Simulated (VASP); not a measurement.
# Mo (Im-3m) in VASP: further runs

Mo is run at these levels: PBE; tasks: single point.

Everything below comes from runs of VASP 6.6.1. Logs are shortened: lines on timing, memory, paths and dates and some standing lists are left out, and cuts for length are marked.

### 1 The cell of the first run

Symmetry: Im-3m, No. 229, cubic system. The conventional cell has a = 3.160 Å, b = 3.160 Å, c = 3.160 Å, α = 90.00°, β = 90.00°, γ = 90.00°. Within 3.6 Å of Mo (site symmetry m-3m) lie 14 Mo at 2.74 to 3.16 Å.

### 2 Single point, PBE

File INCAR:

```
ALGO     = Normal         # electronic algorithm
EDIFF    = 1E-6           # SCF threshold, eV
ENCUT    = 520            # plane-wave cutoff, eV
GGA      = PE             # functional
ISIF     = 2              # what is computed and relaxed
ISMEAR   = -1             # smearing method
LASPH    = T              # aspherical terms in the spheres
LCHARG   = F              # write CHGCAR
LREAL    = F              # projectors in reciprocal space
LWAVE    = F              # write WAVECAR
NBANDS   = 13             # bands
NELM     = 100            # most SCF steps
PREC     = Accurate       # precision mode
SIGMA    = 0.03           # smearing width, eV
```

File KPOINTS:

```
k-points
0
Gamma
  16 16 16
```

File POSCAR:

```
Mo
1.0
   -1.5800170238      1.5800170238      1.5800170238
    1.5800170238     -1.5800170238      1.5800170238
    1.5800170238      1.5800170238     -1.5800170238
Mo
1
Direct
    0.0000000000      0.0000000000      0.0000000000
```

Potentials or basis: VASP PAW PBE potentials, release 64 (Mo_sv).

Started as:

```
$ cat potpaw_PBE.64/Mo_sv/POTCAR > POTCAR
$ mpirun -np 1 vasp_std > vasp.out
```

OUTCAR:

```text
EDIFF = 1E-6
   ENCUT = 520
   GGA = PE
   ISIF = 2
   ISMEAR = -1
   LASPH = T
   LREAL = F
   NELM = 100
   PREC = Accurate

 ion  position               nearest neighbor table
   1  0.000  0.000  0.000-

  LATTYP: Found a body centered cubic cell.
 ALAT       =     3.1600340476

  Lattice vectors:

 A1 = (  -1.5800170238,   1.5800170238,   1.5800170238)
 A2 = (   1.5800170238,  -1.5800170238,   1.5800170238)
 A3 = (   1.5800170238,   1.5800170238,  -1.5800170238)

Analysis of symmetry for initial positions (statically):
=====================================================================
 Subroutine PRICEL returns:
 Original cell was already a primitive cell.

 Routine SETGRP: Setting up the symmetry group for a
 body centered cubic supercell.

 Subroutine GETGRP returns: Found 48 space group operations
 (whereof 48 operations were pure point group operations)
 out of a pool of 48 trial point group operations.

The static configuration has the point symmetry O_h .

Analysis of symmetry for dynamics (positions and initial velocities):
=====================================================================
 Subroutine PRICEL returns:
 Original cell was already a primitive cell.

 Routine SETGRP: Setting up the symmetry group for a
 body centered cubic supercell.

 Subroutine GETGRP returns: Found 48 space group operations
 (whereof 48 operations were pure point group operations)
 out of a pool of 48 trial point group operations.

The dynamic configuration has the point symmetry O_h .

 Subroutine INISYM returns: Found 48 space group operations
 (whereof 48 operations are pure point group operations),
 and found     1 'primitive' translations

----------------------------------------------------------------------------------------

                                     Primitive cell

  volume of cell :      15.7778

  direct lattice vectors                    reciprocal lattice vectors
    -1.580017024  1.580017024  1.580017024     0.000000000  0.316452287  0.316452287
     1.580017024 -1.580017024  1.580017024     0.316452287  0.000000000  0.316452287
     1.580017024  1.580017024 -1.580017024     0.316452287  0.316452287  0.000000000

  length of vectors
     2.736669762  2.736669762  2.736669762     0.447531116  0.447531116  0.447531116

  position of ions in fractional coordinates (direct lattice)
     0.000000000  0.000000000  0.000000000

[... 70 lines left out ...]
   LNONCOLLINEAR =      F non collinear calculations
   LSORBIT =      F    spin-orbit coupling
   LASPH  =      T    aspherical Exc in radial PAW
   ENCUT  =  520.0 eV  38.22 Ry    6.18 a.u.   5.09  5.09  5.09*2*pi/ulx,y,z
   NELM   =    100;   NELMIN=  2; NELMDL= -5     # of ELM steps
   EDIFF  = 0.1E-05   stopping-criterion for ELM
   LREAL  =      F    real-space projection
   EDIFFG = 0.1E-04   stopping-criterion for IOM
   NSW    =      0    number of steps for IOM
   IBRION =     -1    ionic relax: 0-MD 1-quasi-New 2-CG
   NFREE  =      0    steps in history (QN), initial steepest desc. (CG)
   ISIF   =      2    stress and relaxation
   ISYM   =      2    0-nonsym 1-usesym 2-fastsym
   POTIM  = 0.5000    time-step for ionic-motion
   TEBEG  =    0.0;   TEEND  =   0.0 temperature during run
   PSTRESS=    0.0 pullay stress
   NELECT =      14.0000    total number of electrons
   NUPDOWN=      -1.0000    fix difference up-down
   EMIN   =  10.00;   EMAX   =-10.00  energy-range for DOS
   EFERMI =   0.00;   METHOD = LEGACY
   ISMEAR =    -1;   SIGMA  =   0.03  broadening in eV -4-tet -1-fermi 0-gaus
   EFERMI_NEDOS =   21; number of points for ismear=-14 and -15
   IALGO  =     38    algorithm
   IMIX   =      4    mixing-type and parameters
     AMIX     =   0.40;   BMIX     =  1.00
     AMIX_MAG =   1.60;   BMIX_MAG =  1.00
  volume/ion in A,a.u.               =      15.78       106.47
  Fermi-wavevector in a.u.,A,eV,Ry     =   1.573146  2.972815 33.671547  2.474789
  Thomas-Fermi vector in A             =   2.674474
   LORBIT       =      0    0 simple, 1 ext, 2 COOP (PROOUT), +10 PAW based schemes
   GGA     = PE    functional components
[... 5 lines left out ...]
 non-spin polarized calculation
  energy-cutoff  :      520.00
  volume of cell :       15.78
 maximum number of plane-waves:       438
   NGX = 11   NGY = 11   NGZ = 11

 number of electron      14.0000004 magnetization

 Free energy of the ion-electron system (eV)
  ---------------------------------------------------
  ext. energy  EPLUGINS =         0.00000000
  ---------------------------------------------------
  free energy    TOTEN  =       -10.94087186 eV

  energy without entropy =      -10.93973344  energy(sigma->0) =      -10.94030265

 E-fermi :  12.4468     XC(G=0): -13.3369

 val. band max:       12.4339472775   @ k =  -0.1875   0.1875   0.0625
 cond. band min:      12.4936167671   @ k =   0.1875   0.0000   0.0000
 fundamental gap:      0.0596694895
 Fermi energy:        12.4468119199

 k-point     1 :       0.0000    0.0000    0.0000
  band No.  band energies     occupation
      1     -48.8279      2.00000
      2     -22.1157      2.00000
      3     -22.1157      2.00000
      4     -22.1157      2.00000
      5       5.2394      2.00000
      6      11.1027      2.00000
      7      11.1027      2.00000
      8      11.1027      2.00000
      9      14.0935      0.00000
     10      14.0935      0.00000
     11      27.2618      0.00000
     12      27.2618      0.00000
     13      27.2618      0.00000
[... 354 lines left out ...]
  band No.  band energies     occupation
      1     -48.6027      2.00000
      2     -23.1824      2.00000
      3     -22.5573      2.00000
      4     -22.2333      2.00000
      5       8.3046      2.00000
      6       9.5665      2.00000
      7      10.6482      2.00000
      8      13.5297      0.00000
      9      14.8375      0.00000
     10      17.0159      0.00000
     11      25.5840      0.00000
     12      27.0466      0.00000
     13      29.9374      0.00000

 [... further k-points ...]
[... 5 lines left out ...]
  --------------------------------------------------------------------------------------
  -------------------------------------------------------------------------------------
  Total        0.0507122      0.0507122      0.0507122      0.0000000      0.0000000      0.0000000
  in kB        5.1496517      5.1496517      5.1496517      0.0000000      0.0000000      0.0000000
  external PRESSURE =       5.1496517 kB  Pullay stress =       0.0000000 kB

 VOLUME and BASIS-vectors are now :
 -----------------------------------------------------------------------------
  energy-cutoff  :      520.00
  volume of cell :       15.78
      direct lattice vectors                 reciprocal lattice vectors
    -1.580017024  1.580017024  1.580017024     0.000000000  0.316452287  0.316452287
     1.580017024 -1.580017024  1.580017024     0.316452287  0.000000000  0.316452287
     1.580017024  1.580017024 -1.580017024     0.316452287  0.316452287  0.000000000

 POSITION                                       TOTAL-FORCE (eV/Angst)
 -----------------------------------------------------------------------------------
      0.00000      0.00000      0.00000         0.000000     -0.000000      0.000000
 -----------------------------------------------------------------------------------
    total drift:                                0.000000      0.000000      0.000000

  FREE ENERGIE OF THE ION-ELECTRON SYSTEM (eV)
  ---------------------------------------------------
  free  energy   TOTEN  =       -10.9408718578 eV

  energy  without entropy=      -10.9397334357  energy(sigma->0) =      -10.94030265
```

stdout:

```text
POSCAR found type information on POSCAR Mo
 POSCAR found :  1 types and       1 ions
 scaLAPACK will be used
 LDA part: xc-table for (Slater+PW92), standard interpolation
 POSCAR, INCAR and KPOINTS ok, starting setup
 FFT: planning ... GRIDC
 FFT: planning ... GRID_SOFT
 FFT: planning ... GRID
 WAVECAR not read
 entering main loop
```

Run time: 13 s. Hardware: 1 thread of Intel Xeon Platinum 8488C (Sapphire Rapids), shared host; peak memory 0.14 GiB.

What came out:

```yaml
Free_energy: -10.9409 eV
Pressure: 0.5 GPa
Band_gap_on_the_k_mesh: zero (band 7 reaches 16.38 eV, above the bottom of band 8 at 11.10 eV)
```

### 3 Single point, PBE (volume scaled by 1.02)

File INCAR:

```
PREC = Accurate
ENCUT = 520
EDIFF = 1E-6
ISMEAR = -1
SIGMA = 0.03
LREAL = False
LASPH = True
NELM = 60
ALGO = Normal
ISIF = 2
LWAVE = False
LCHARG = False
GGA = PE
NBANDS = 13
```

File KPOINTS:

```
Automatic mesh
0
Gamma
  16 16 16
```

File POSCAR:

```
Mo
1.0
   -1.5904810176      1.5904810176      1.5904810176
    1.5904810176     -1.5904810176      1.5904810176
    1.5904810176      1.5904810176     -1.5904810176
Mo
1
Direct
    0.0000000000      0.0000000000      0.0000000000
```

Potentials or basis: VASP PAW PBE potentials, release 64 (Mo_sv).

Started as:

```
$ cat potpaw_PBE.64/Mo_sv/POTCAR > POTCAR
$ mpirun -np 1 vasp_std > vasp.out
```

It took 12 s on 1 thread of Intel Xeon Platinum 8488C (Sapphire Rapids), shared host; peak memory 0.14 GiB.

It converged, with:

```yaml
Free_energy: -10.9370 eV
Pressure: -4.5 GPa
Band_gap_on_the_k_mesh: zero (band 7 reaches 15.95 eV, above the bottom of band 8 at 10.83 eV)
```

Levels at points of the mesh, in eV from the Fermi level:
| k point | band 3 | band 4 | band 5 | band 6 | band 7 | band 8 | band 9 | band 10 | band 11 | band 12 |
| --- | --- | --- | --- | --- | --- | --- | --- | --- | --- | --- |
| (0.00, 0.00, 0.00) | -34.60 | -34.60 | -7.13 | -1.30 | -1.30 | -1.30 | 1.62 | 1.62 | 14.79 | 14.79 |
| (0.50, 0.00, 0.00) | -35.01 | -34.61 | -5.14 | -3.26 | 1.53 | 1.63 | 2.24 | 4.55 | 11.21 | 11.91 |
| (0.50, 0.50, 0.50) | -35.48 | -35.48 | -5.21 | -5.21 | 3.83 | 3.83 | 3.83 | 8.85 | 8.85 | 8.85 |

### 4 Single point, PBE (volume scaled by 1.04)

File INCAR:

```
PREC = Accurate
ENCUT = 520
EDIFF = 1E-6
ISMEAR = -1
SIGMA = 0.03
LREAL = F
LASPH = T
NELM = 80
ALGO = Normal
ISIF = 2
LWAVE = F
LCHARG = F
GGA = PE
NBANDS = 13
```

KPOINTS is that of step 3.

File POSCAR:

```
Mo
1.0
   -1.6008091059      1.6008091059      1.6008091059
    1.6008091059     -1.6008091059      1.6008091059
    1.6008091059      1.6008091059     -1.6008091059
Mo
1
Direct
    0.0000000000      0.0000000000      0.0000000000
```

Started as:

```
$ cat potpaw_PBE.64/Mo_sv/POTCAR > POTCAR
$ mpirun -np 1 vasp_std > vasp.out
```

Run time: 13 s. Hardware: 1 thread of Intel Xeon Platinum 8488C (Sapphire Rapids), shared host; peak memory 0.15 GiB.

Results (log left out):

```
Free energy            : -10.9238 eV
Pressure               : -9.0 GPa
Band gap on the k mesh : zero (band 7 reaches 15.54 eV, above the bottom of band 8 at 10.56 eV)
```

Levels at points of the mesh, in eV from the Fermi level:
```
           k point  band 5  band 6  band 7  band 8  band 9  band 10
(0.00, 0.00, 0.00)   -7.06   -1.26   -1.26   -1.26    1.59     1.59
(0.50, 0.00, 0.00)   -5.02   -3.16    1.47    1.59    2.18     4.43
(0.50, 0.50, 0.50)   -5.06   -5.06    3.73    3.73    3.73     8.71
```

### 5 Overview

```tsv
cell	gap on the mesh (eV)	pressure (GPa)
a = 2.737 Å, angles 109.5°, 1 atom	none	0.5
a = 2.755 Å, angles 109.5°, 1 atom	none	-4.5
a = 2.773 Å, angles 109.5°, 1 atom	none	-9.0
```

Alike in all rows: task single point; level PBE; potentials or basis VASP PAW PBE potentials, release 64 (Mo_sv); no spin polarisation; k mesh 16 × 16 × 16; cutoff (eV) 520; smearing fermi-dirac 0.03 eV.

Total energies depend on the potentials used, so only differences within one code and one set of settings carry meaning.
